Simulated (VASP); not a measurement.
A run of VASP 6.6.1 is set up as follows.

INCAR

```
PREC = Accurate
ENCUT = 520
EDIFF = 1E-6
ISMEAR = -1
SIGMA = 0.01
LREAL = Auto
LASPH = T
NELM = 120
ALGO = Normal
ISIF = 2
LWAVE = F
LCHARG = F
GGA = PS
NBANDS = 82
GGA_COMPAT = F
```

The input KPOINTS:

```
Automatic mesh
0
Gamma
  1 1 1
  0.25 0.25 0.25
```

POSCAR

```
Mg16O15
1.0
   -4.2543812300      4.2543812300      4.2543812300
    4.2543812300     -4.2543812300      4.2543812300
    4.2543812300      4.2543812300     -4.2543812300
Mg O
16 15
Direct
    0.0000258600      0.0003546800      0.0001591800
    0.0000885500      0.2503973300      0.7501849500
    0.0000913100      0.5004220400      0.5001787100
    0.0000716100      0.7503605300      0.2501051000
    0.2501248900      0.0004313700      0.7502605700
    0.2490384300      0.2493307500      0.5001697000
    0.2489727900      0.5002989600      0.2490828400
    0.2500620500      0.7503566400      0.0001880100
    0.5000921100      0.0003722000      0.5002474300
    0.5000567000      0.2493552000      0.2491743400
    0.5001365400      0.5003904300      0.0002381900
    0.5001005100      0.7514790100      0.7512902200
    0.7501049600      0.0004274600      0.2502299500
    0.7500711000      0.2503398900      0.0002076900
    0.7510846800      0.5003116400      0.7511384800
    0.7511979000      0.7514886300      0.5001719300
    0.0000452000      0.0003452900      0.5001591500
   -0.0016723400      0.2494740900      0.2493037300
   -0.0000249800      0.5002279100      0.0000900500
    0.0016221000      0.7511481200      0.7509399700
    0.2491644900     -0.0013518500      0.2492788400
    0.2492277200      0.2495485000     -0.0014231900
    0.2492174400      0.5003541500      0.7509790400
    0.2492379800      0.7511615100      0.5001659900
    0.5000178000      0.0003464200      0.0001959500
    0.5000848000      0.2495323300      0.7510628100
    0.5000645200      0.7511401500      0.2493733300
    0.7508211900      0.0019120000      0.7509604600
    0.7508740600      0.2495198900      0.5001873200
    0.7508669700      0.5003772800      0.2493451400
    0.7507955600      0.7511374700      0.0017798100
```

Potentials or basis: VASP PAW PBE potentials, release 64 (Mg, O).

Run with:

```console
$ cat potpaw_PBE.64/Mg/POTCAR potpaw_PBE.64/O/POTCAR > POTCAR
$ mpirun -np 1 vasp_std > vasp.out
```

Question: Estimate the band gap on the k mesh.

Answer: 3.64 eV.

Question: Estimate the largest force.

Answer: 0.096 eV/Å.

Question: Estimate the pressure.

Answer: -3.6 GPa.

Forces in eV/Å, atoms in the order of the input:
```
Mg  -0.001  0.000 -0.001
Mg  -0.001  0.000 -0.001
Mg   0.000  0.000 -0.002
Mg   0.002  0.001 -0.003
Mg  -0.002 -0.003 -0.002
Mg   0.001  0.000 -0.096
Mg   0.002 -0.093  0.002
Mg  -0.001  0.000  0.000
Mg  -0.003 -0.003 -0.001
Mg  -0.096  0.000 -0.001
Mg   0.001 -0.004 -0.001
Mg   0.092 -0.001 -0.004
Mg  -0.001 -0.001 -0.004
Mg   0.001 -0.003  0.001
Mg   0.003  0.095 -0.002
Mg   0.000 -0.001  0.091
O   -0.001  0.002  0.002
O    0.001  0.002  0.003
O    0.003  0.002  0.004
O    0.001  0.004  0.002
O    0.002  0.003  0.001
O   -0.003 -0.001  0.000
O    0.000  0.001  0.000
O    0.001 -0.001  0.001
O   -0.002  0.001  0.001
O   -0.002 -0.004  0.000
O    0.002 -0.003  0.001
O    0.002  0.001  0.004
O    0.000 -0.002  0.000
O   -0.002  0.003  0.000
O   -0.001  0.003  0.004
```

Caveat: the k points lie up to 1.04 Å⁻¹ apart; the PAW data sets were made with another functional, which shifts forces and pressure a little.

The PBEsol single point behind this (31 atoms in its input) took 2.2 min on one MPI rank of Intel Xeon (Emerald Rapids). The host was shared with other jobs, which can slow a run.
